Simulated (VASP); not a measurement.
Crystal: InF (zincblende type).

```
In F
1.0
     0.00000    2.40495    2.40495
     2.40495    0.00000    2.40495
     2.40495    2.40495    0.00000
In F
1 1
Cartesian
  0.0000 0.0000 0.0000
  1.2025 1.2025 1.2025
```

```yaml
Program: VASP 6.6.1
Task: relaxation of cell and atoms
Functional: PBEsol
Potentials_or_basis: VASP PAW PBE potentials, release 64 (In_d, F)
Cutoff: 600 eV
k_mesh: 14 × 14 × 14
Occupations: fermi-dirac, width 0.08 eV
Spin: no spin polarisation
```

At the start: pressure 53.7 GPa; volume 13.91 Å³/atom.

Problem. How do energy, volume and symmetry change on relaxing?

Solution. Over 4 steps the energy falls by 1057.4 meV/atom and the volume is 23.28 Å³/atom (+67.4 %); space group F-43m (No. 216, to 0.1 Å) before and after.

Step by step:
| step | energy change (eV) | largest force (eV/Å) | pressure (GPa) | volume (Å³) |
| --- | --- | --- | --- | --- |
| 1 | 0.0000 | 0.0000 | 53.65 | 27.82 |
| 2 | -2.0508 | 0.0000 | -4.35 | 51.10 |
| 3 | -2.1085 | 0.0000 | 1.52 | 45.22 |
| 4 | -2.1148 | 0.0000 | 0.00 | 46.56 |

Final structure:
```
In F
1.0
     0.00000    2.85545    2.85545
     2.85545    0.00000    2.85545
     2.85545    2.85545    0.00000
In F
1 1
Cartesian
  2.8555 0.0000 2.8555
  1.4277 1.4277 1.4277
```

Caveat: the volume moved by over 15 % at a fixed basis, so the end points are rough; the PAW data sets were made with another functional, which shifts forces and pressure a little.

Run time: the PBEsol cell relaxation behind this (2 atoms in its input) took 4.8 min (wall time) on one MPI rank of Intel Xeon 8481C. Command: `mpirun -np 1 vasp_std > vasp.out`. The host was shared with other jobs.
